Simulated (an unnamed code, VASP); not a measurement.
**AlGa5As6 in VASP and in the unnamed code**

```
Al Ga As
1.0
     7.01079    0.00000    0.00000
    -3.50539    6.07152    0.00000
     0.00000    0.00000    6.67134
Al Ga As
1 5 6
Direct
  0.00000 0.00000 0.00056
  0.66667 0.33333 0.00080
  0.33333 0.66667 0.00080
  0.33323 0.00000 0.50127
  0.00000 0.33323 0.50127
  0.66677 0.66677 0.50127
  0.00000 0.00000 0.37373
  0.66667 0.33333 0.37517
  0.33333 0.66667 0.37517
  0.33267 0.00000 0.87532
  0.00000 0.33267 0.87532
  0.66733 0.66733 0.87532
```

Alike in both runs: functional PBE; k mesh 6 × 6 × 6; occupations gaussian, width 0.02 eV; no spin polarisation.

The unnamed code relaxed the structure, and its values are those at the end. VASP's run is a single point on that final structure, the one shown.

```csv
,VASP,unnamed code
version,VASP 6.6.1,unnamed code
potentials or method,"VASP PAW PBE potentials, release 64 (Al, Ga_d, As)","scalar-relativistic, plane waves, PAW"
plane-wave cutoff (eV),500,420
valence electrons in the cell,98,158
```

|  | VASP | unnamed code | unnamed code less VASP |
| --- | --- | --- | --- |
| gap on the k mesh at the Fermi level (eV) | 0.40 | 0.39 | -0.001 |
| least direct gap on the mesh (eV) | 0.40 | 0.39 | -0.001 |
| pressure (GPa) | 0.2 | 0.0 | -0.16 |

VASP's potentials hold 98 valence electrons a cell and the unnamed code's 158, so a difference there can come from the potentials and not from the codes.

Run times:

- unnamed code: 6.4 min of wall time on 1 thread of an Arm Neoverse V1, started by `dft run input.yaml --threads 1 --pin off --max-ram 2560MiB --backend cpu --events-out ev --progress --plain --runs-dir out`.

Each time is that of a single run on a shared host, so it is rough. The unnamed code's time covers its whole relaxation, of 3 steps. The unnamed code was a development build.
